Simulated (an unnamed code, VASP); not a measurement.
# Al8H: VASP beside the unnamed code

File INCAR:

```
PREC = Accurate
ENCUT = 520
EDIFF = 1E-7
ISMEAR = 0
SIGMA = 0.1
LREAL = Auto
LASPH = True
NELM = 80
ALGO = Fast
ISIF = 2
LWAVE = False
LCHARG = False
LDIPOL = True
IDIPOL = 3
DIPOL = 0.5 0.5 0.289
GGA = PE
NBANDS = 40
```

File KPOINTS:

```
regular mesh
0
Gamma
  5 4 1
```

Contents of POSCAR:

```
Al8H
1.0
    5.7143028096      0.0000000000      0.0000000000
    0.0000000000      8.0812445328      0.0000000000
    0.0000000000      0.0000000000     22.2437981863
Al H
16 2
Direct
    0.2500000000      0.2500000000      0.1798254042
    0.2500000000      0.7500000000      0.1798254042
    0.7500000000      0.2500000000      0.1798254042
    0.7500000000      0.7500000000      0.1798254042
    0.0000000000      0.0000000000      0.2440489550
    0.0000000000      0.5000000000      0.2440489550
    0.5000000000      0.0000000000      0.2440489550
    0.5000000000      0.5000000000      0.2440489550
    0.2500000000      0.2500000000      0.3102692916
    0.2500000000      0.7500000000      0.3102692916
    0.7500000000      0.2500000000      0.3102692916
    0.7500000000      0.7500000000      0.3102692916
    0.0000000000      0.0000000000      0.3706110853
    0.0000000000      0.5000000000      0.3706110853
    0.5000000000      0.0000000000      0.3706110853
    0.5000000000      0.5000000000      0.3706110853
    0.7500000000     -0.0730704284      0.3908414432
    0.7500000000      0.0730704284      0.3908414432
```

Input for the unnamed code:

```yaml
crystal:
  lattice:
    - [5.7143028096, 0.0, 0.0]
    - [0.0, 8.0812445328, 0.0]
    - [0.0, 0.0, 22.2437981863]
  atoms:
    - { symbol: Al, position: [0.25, 0.25, 0.1798254042] }
    - { symbol: Al, position: [0.25, 0.75, 0.1798254042] }
    - { symbol: Al, position: [0.75, 0.25, 0.1798254042] }
    - { symbol: Al, position: [0.75, 0.75, 0.1798254042] }
    - { symbol: Al, position: [0.0, 0.0, 0.244048955] }
    - { symbol: Al, position: [0.0, 0.5, 0.244048955] }
    - { symbol: Al, position: [0.5, 0.0, 0.244048955] }
    - { symbol: Al, position: [0.5, 0.5, 0.244048955] }
    - { symbol: Al, position: [0.25, 0.25, 0.3102692916] }
    - { symbol: Al, position: [0.25, 0.75, 0.3102692916] }
    - { symbol: Al, position: [0.75, 0.25, 0.3102692916] }
    - { symbol: Al, position: [0.75, 0.75, 0.3102692916] }
    - { symbol: Al, position: [0.0, 0.0, 0.3706110853] }
    - { symbol: Al, position: [0.0, 0.5, 0.3706110853] }
    - { symbol: Al, position: [0.5, 0.0, 0.3706110853] }
    - { symbol: Al, position: [0.5, 0.5, 0.3706110853] }
    - { symbol: H, position: [0.75, -0.0730704284, 0.3908414432] }
    - { symbol: H, position: [0.75, 0.0730704284, 0.3908414432] }
basis:
  ecutwfc: 420
kpoints:
  mp_grid: { grid: [5, 4, 1] }
hamiltonian:
  xc: pbe
scf:
  occupations: { method: gaussian, width: 0.1 }
output:
  forces: true
  eigenvalues: true
efield:
  axis: 3
  dipole_correction: true
  ramp_width: 0.04
```

Alike in both runs: task single point; functional PBE; k mesh 5 × 4 × 1; occupations gaussian, width 0.1 eV; no spin polarisation.

|  | VASP | unnamed code |
| --- | --- | --- |
| version | VASP 6.6.1 | unnamed code |
| potentials or method | VASP PAW PBE potentials, release 64 (Al, H) | scalar-relativistic, plane waves, PAW |
| plane-wave cutoff (eV) | 520 | 420 |
| valence electrons in the cell | 50 | 50 |

|  | VASP | unnamed code | unnamed code less VASP |
| --- | --- | --- | --- |
| gap on the k mesh at the Fermi level (eV) | none | none | - |
| rms of the force components (eV/Å) | 0.904 | 0.907 | +0.0031 |

Atom by atom the forces differ by 0.003 eV/Å (rms over components). A gap of «none» marks a metal or a gap that the smearing closes.

Run times:

|  | VASP | unnamed code |
| --- | --- | --- |
| wall time | not given | 29 s |
| run on | 1 core | 1 thread |
| processor | virtual AMD Turin | Intel Xeon Platinum 8259CL (Skylake/Cascade Lake) |
| launch command | `mpirun -np 1 vasp_std > vasp.out` | `dft run input.yaml --threads 1 --pin off --max-ram 3072MiB --backend cpu --events-out ev --progress --plain --runs-dir out` |

Each time is that of a single run on a host shared with other jobs, which can slow it. A run may also have computed things that aren't shown. The unnamed code was a development build. These times show the scale of the cost.
